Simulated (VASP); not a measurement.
# Sn (P6_3/mmc) in VASP: single point with LDA

Aim: the single point of Sn with LDA.

All numbers are computed with VASP 6.6.1; they aren't measurements. Logs are shortened: lines on timing, memory, paths and dates and some standing lists are left out, and cuts for length are marked.

## Step 1: The cell of the first run

The structure is hexagonal, space group P6_3/mmc (No. 194). Conventional cell: a = 4.416 Å, b = 4.416 Å, c = 7.305 Å, α = 90.00°, β = 90.00°, γ = 120.00°. Sn (site symmetry 3m) has 4 Sn at 2.71 to 2.73 Å within 3.6 Å.

This isn't the form of Sn at room conditions, which is tetragonal (white tin).

## Step 2: Single point, LDA

The input, INCAR:

```
PREC = Accurate
ENCUT = 520
EDIFF = 1E-7
ISMEAR = 0
SIGMA = 0.1
LREAL = False
LASPH = True
NELM = 100
ALGO = Normal
ISIF = 2
LWAVE = False
LCHARG = True
GGA = CA
LELF = True
LVHAR = True
NBANDS = 36
```

The input, KPOINTS:

```
regular mesh
0
Gamma
  6 6 4
```

The input, POSCAR:

```
Sn
1.0
    4.4162461238      0.0000000000      0.0000000000
   -2.2081230619      3.8245813326      0.0000000000
    0.0000000000      0.0000000000      7.3052290159
Sn
4
Direct
    0.3333333333      0.6666666667      0.0630332895
    0.6666666667      0.3333333333      0.5630332895
    0.3333333333      0.6666666667      0.4369667105
    0.6666666667      0.3333333333      0.9369667105
```

Potentials or basis: VASP PAW LDA potentials, release 64 (Sn_d).

Run with:

```bash
$ cat potpaw_LDA.64/Sn_d/POTCAR > POTCAR
$ mpirun -np 1 vasp_std > vasp.out
```

OUTCAR:

```text
PREC = Accurate
   ENCUT = 520
   EDIFF = 1E-7
   ISMEAR = 0
   LREAL = False
   LASPH = True
   NELM = 100
   ISIF = 2
   GGA = CA

 ion  position               nearest neighbor table
   1  0.333  0.667  0.063-   4 2.71   4 2.71   4 2.71   3 2.73
   2  0.667  0.333  0.563-   3 2.71   3 2.71   3 2.71   4 2.73
   3  0.333  0.667  0.437-   2 2.71   2 2.71   2 2.71   1 2.73
   4  0.667  0.333  0.937-   1 2.71   1 2.71   1 2.71   2 2.73

  LATTYP: Found a hexagonal cell.
 ALAT       =     4.4162461238
 C/A-ratio  =     1.6541716225

  Lattice vectors:

 A1 = (   4.4162461238,   0.0000000000,   0.0000000000)
 A2 = (  -2.2081230619,   3.8245813326,   0.0000000000)
 A3 = (   0.0000000000,   0.0000000000,   7.3052290159)

Analysis of symmetry for initial positions (statically):
=====================================================================
 Subroutine PRICEL returns:
 Original cell was already a primitive cell.

 Routine SETGRP: Setting up the symmetry group for a
 hexagonal supercell.

 Subroutine GETGRP returns: Found 24 space group operations
 (whereof 12 operations were pure point group operations)
 out of a pool of 24 trial point group operations.

The static configuration has the point symmetry D_3d.
 The point group associated with its full space group is D_6h.

Analysis of symmetry for dynamics (positions and initial velocities):
=====================================================================
 Subroutine PRICEL returns:
 Original cell was already a primitive cell.

 Routine SETGRP: Setting up the symmetry group for a
 hexagonal supercell.

 Subroutine GETGRP returns: Found 24 space group operations
 (whereof 12 operations were pure point group operations)
 out of a pool of 24 trial point group operations.

The dynamic configuration has the point symmetry D_3d.
 The point group associated with its full space group is D_6h.

 Subroutine INISYM returns: Found 24 space group operations
 (whereof 12 operations are pure point group operations),
 and found     1 'primitive' translations

----------------------------------------------------------------------------------------

                                     Primitive cell

  volume of cell :     123.3875

  direct lattice vectors                    reciprocal lattice vectors
     4.416246124  0.000000000  0.000000000     0.226436655  0.130733264  0.000000000
    -2.208123062  3.824581333  0.000000000     0.000000000  0.261466527  0.000000000
     0.000000000  0.000000000  7.305229016     0.000000000  0.000000000  0.136888248

  length of vectors
     4.416246124  4.416246124  7.305229016     0.261466527  0.261466527  0.136888248

  position of ions in fractional coordinates (direct lattice)
     0.333333333  0.666666667  0.063033289
     0.666666667  0.333333333  0.563033289
     0.333333333  0.666666667  0.436966711
     0.666666667  0.333333333  0.936966711

  ion indices of the primitive-cell ions
   primitive index   ion index
                 1           1
                 2           2
                 3           3
                 4           4

----------------------------------------------------------------------------------------

 KPOINTS: regular mesh

Automatic generation of k-mesh.
 Grid dimensions read from file:
 generate k-points for:    6    6    4

 Generating k-lattice:

  Cartesian coordinates                     Fractional coordinates (reciprocal lattice)
     0.037739443  0.021788877  0.000000000     0.166666667 -0.000000000  0.000000000
     0.000000000  0.043577755  0.000000000     0.000000000  0.166666667  0.000000000
     0.000000000  0.000000000  0.034222062     0.000000000  0.000000000  0.250000000

  Length of vectors
     0.043577755  0.043577755  0.034222062

  Shift w.r.t. Gamma in fractional coordinates (k-lattice)
     0.000000000  0.000000000  0.000000000

 Subroutine IBZKPT returns following result:
 ===========================================

 Found     21 irreducible k-points:

 Following reciprocal coordinates:
            Coordinates               Weight
  0.000000  0.000000  0.000000      1.000000
  0.166667 -0.000000  0.000000      6.000000
  0.333333 -0.000000  0.000000      6.000000
  0.500000  0.000000  0.000000      3.000000
  0.166667  0.166667  0.000000      6.000000
  0.333333  0.166667  0.000000     12.000000
[... 13 lines left out ...]
  0.333333  0.166667  0.500000     12.000000
  0.333333  0.333333  0.500000      2.000000
   k-points           NKPTS =     21   k-points in BZ     NKDIM =     21   number of bands    NBANDS=     36
   number of dos      NEDOS =    301   number of ions     NIONS =      4
   total plane-waves  NPLWV =  69984
   dimension x,y,z NGX =    36 NGY =   36 NGZ =   54
   dimension x,y,z NGXF=    72 NGYF=   72 NGZF=  108
   ions per type =               4
   NGX,Y,Z   is equivalent  to a cutoff of  13.55, 13.55, 12.29 a.u.
   NGXF,Y,Z  is equivalent  to a cutoff of  27.10, 27.10, 24.58 a.u.
 SYSTEM =  unknown system
   PREC   = accura    normal or accurate (medium, high low for compatibility)
   ISTART =      0    job   : 0-new  1-cont  2-samecut
   ICHARG =      2    charge: 1-file 2-atom 10-const
   ISPIN  =      1    spin polarized calculation?
   LNONCOLLINEAR =      F non collinear calculations
   LSORBIT =      F    spin-orbit coupling
   LASPH  =      T    aspherical Exc in radial PAW
   ENCUT  =  520.0 eV  38.22 Ry    6.18 a.u.   8.21  8.21 13.58*2*pi/ulx,y,z
   NELM   =    100;   NELMIN=  2; NELMDL= -5     # of ELM steps
   EDIFF  = 0.1E-06   stopping-criterion for ELM
   LREAL  =      F    real-space projection
   EDIFFG = 0.1E-05   stopping-criterion for IOM
   NSW    =      0    number of steps for IOM
   IBRION =     -1    ionic relax: 0-MD 1-quasi-New 2-CG
   NFREE  =      0    steps in history (QN), initial steepest desc. (CG)
   ISIF   =      2    stress and relaxation
   ISYM   =      2    0-nonsym 1-usesym 2-fastsym
   POTIM  = 0.5000    time-step for ionic-motion
   TEBEG  =    0.0;   TEEND  =   0.0 temperature during run
   PSTRESS=    0.0 pullay stress
   NELECT =      56.0000    total number of electrons
   NUPDOWN=      -1.0000    fix difference up-down
   EMIN   =  10.00;   EMAX   =-10.00  energy-range for DOS
   EFERMI =   0.00;   METHOD = LEGACY
   ISMEAR =     0;   SIGMA  =   0.10  broadening in eV -4-tet -1-fermi 0-gaus
   EFERMI_NEDOS =   21; number of points for ismear=-14 and -15
   IALGO  =     38    algorithm
   IMIX   =      4    mixing-type and parameters
     AMIX     =   0.40;   BMIX     =  1.00
     AMIX_MAG =   1.60;   BMIX_MAG =  1.00
  volume/ion in A,a.u.               =      30.85       208.16
  Fermi-wavevector in a.u.,A,eV,Ry     =   1.258096  2.377457 21.535382  1.582806
  Thomas-Fermi vector in A             =   2.391723
   LORBIT       =      0    0 simple, 1 ext, 2 COOP (PROOUT), +10 PAW based schemes
   GGA     = CA    functional components
   LHFCALC =     F    Hartree Fock is set to
   AEXX    =    0.0000 exact exchange contribution
   IVDW    =     0    specifies the selected vdW correction
   LEPSILON=     F    determine dielectric tensor
   LRPA    =     F    only Hartree local field effects (RPA)
 non-spin polarized calculation
 Gauss-broadening in eV      SIGMA  =   0.10
  energy-cutoff  :      520.00
  volume of cell :      123.39
 maximum number of plane-waves:      3369
 NGX is ok and might be reduce to    36
   NGX = 17   NGY = 17   NGZ = 27

 number of electron      56.0000006 magnetization

 Free energy of the ion-electron system (eV)
  ---------------------------------------------------
  ext. energy  EPLUGINS =         0.00000000
  ---------------------------------------------------
  free energy    TOTEN  =       -17.60617295 eV

  energy without entropy =      -17.60493215  energy(sigma->0) =      -17.60555255

 E-fermi :   6.5894     XC(G=0):  -9.6382

 val. band max:        6.5503058398   @ k =   0.0000   0.0000   0.0000
 cond. band min:       6.6478761876   @ k =   0.0000   0.0000   0.2500
 fundamental gap:      0.0975703477
 Fermi energy:         6.5893819662

 k-point     1 :       0.0000    0.0000    0.0000
  band No.  band energies     occupation
      1     -15.4047      2.00000
      2     -15.4047      2.00000
      3     -15.3318      2.00000
      4     -15.3318      2.00000
      5     -15.3253      2.00000
      6     -15.3028      2.00000
[... 28 lines left out ...]
     35      10.5259      0.00000
     36      11.2722      0.00000

 k-point     2 :       0.1667   -0.0000    0.0000
  band No.  band energies     occupation
      1     -15.4281      2.00000
      2     -15.4134      2.00000
      3     -15.3509      2.00000
      4     -15.3473      2.00000
      5     -15.3293      2.00000
      6     -15.2724      2.00000
[... 28 lines left out ...]
     35      11.4225      0.00000
     36      11.5304      0.00000

 k-point     3 :       0.3333   -0.0000    0.0000
  band No.  band energies     occupation
      1     -15.4400      2.00000
      2     -15.4221      2.00000
      3     -15.3865      2.00000
      4     -15.3669      2.00000
      5     -15.3077      2.00000
      6     -15.2480      2.00000
[... 28 lines left out ...]
     35      12.4768      0.00000
     36      12.5108      0.00000
[... 625 lines left out ...]
 k-point    20 :       0.3333    0.1667    0.5000
  band No.  band energies     occupation
      1     -15.4202      2.00000
      2     -15.4202      2.00000
      3     -15.3880      2.00000
      4     -15.3880      2.00000
      5     -15.2710      2.00000
      6     -15.2710      2.00000
[... 28 lines left out ...]
     35      12.4615      0.00000
     36      12.4615      0.00000

 k-point    21 :       0.3333    0.3333    0.5000
  band No.  band energies     occupation
      1     -15.4354      2.00000
      2     -15.4354      2.00000
      3     -15.3880      2.00000
      4     -15.3880      2.00000
      5     -15.2587      2.00000
      6     -15.2587      2.00000
[... 28 lines left out ...]
     35      12.2922      0.00000
     36      12.2922      0.00000

------------------------ aborting loop because EDIFF is reached ----------------------------------------

  FORCE on cell =-STRESS in cart. coord.  units (eV):
  Direction    XX          YY          ZZ          XY          YZ          ZX
  --------------------------------------------------------------------------------------
  -------------------------------------------------------------------------------------
  Total        4.3680764      4.3680764      3.6211813      0.0000000      0.0000000      0.0000000
  in kB       56.7191619     56.7191619     47.0207818      0.0000000      0.0000000      0.0000000
  external PRESSURE =      53.4863686 kB  Pullay stress =       0.0000000 kB

 VOLUME and BASIS-vectors are now :
 -----------------------------------------------------------------------------
  energy-cutoff  :      520.00
  volume of cell :      123.39
      direct lattice vectors                 reciprocal lattice vectors
     4.416246124  0.000000000  0.000000000     0.226436655  0.130733264  0.000000000
    -2.208123062  3.824581333  0.000000000     0.000000000  0.261466527  0.000000000
     0.000000000  0.000000000  7.305229016     0.000000000  0.000000000  0.136888248

 POSITION                                       TOTAL-FORCE (eV/Angst)
 -----------------------------------------------------------------------------------
     -0.00000      2.54972      0.46047        -0.000000      0.000000      0.068986
      2.20812      1.27486      4.11309         0.000000      0.000000      0.068986
     -0.00000      2.54972      3.19214        -0.000000      0.000000     -0.068986
      2.20812      1.27486      6.84476         0.000000      0.000000     -0.068986
 -----------------------------------------------------------------------------------
    total drift:                               -0.000000      0.000000      0.000000

  FREE ENERGIE OF THE ION-ELECTRON SYSTEM (eV)
  ---------------------------------------------------
  free  energy   TOTEN  =       -17.6061729484 eV

  energy  without entropy=      -17.6049321506  energy(sigma->0) =      -17.60555255
```

Wall time 2.9 min (1 thread of Intel Xeon 8259CL, shared host); peak memory 0.24 GiB.

Results:

```yaml
Free_energy: -17.6062 eV
Pressure: 5.3 GPa
Largest_force: 0.069 eV/Å
```

Forces on the atoms (eV/Å):
```
Sn   0.000  0.000  0.069
Sn   0.000  0.000  0.069
Sn   0.000  0.000 -0.069
Sn   0.000  0.000 -0.069
```

Caveat: the cell stands under pressure; spin-orbit coupling is left out, which moves the levels of the heavy elements.
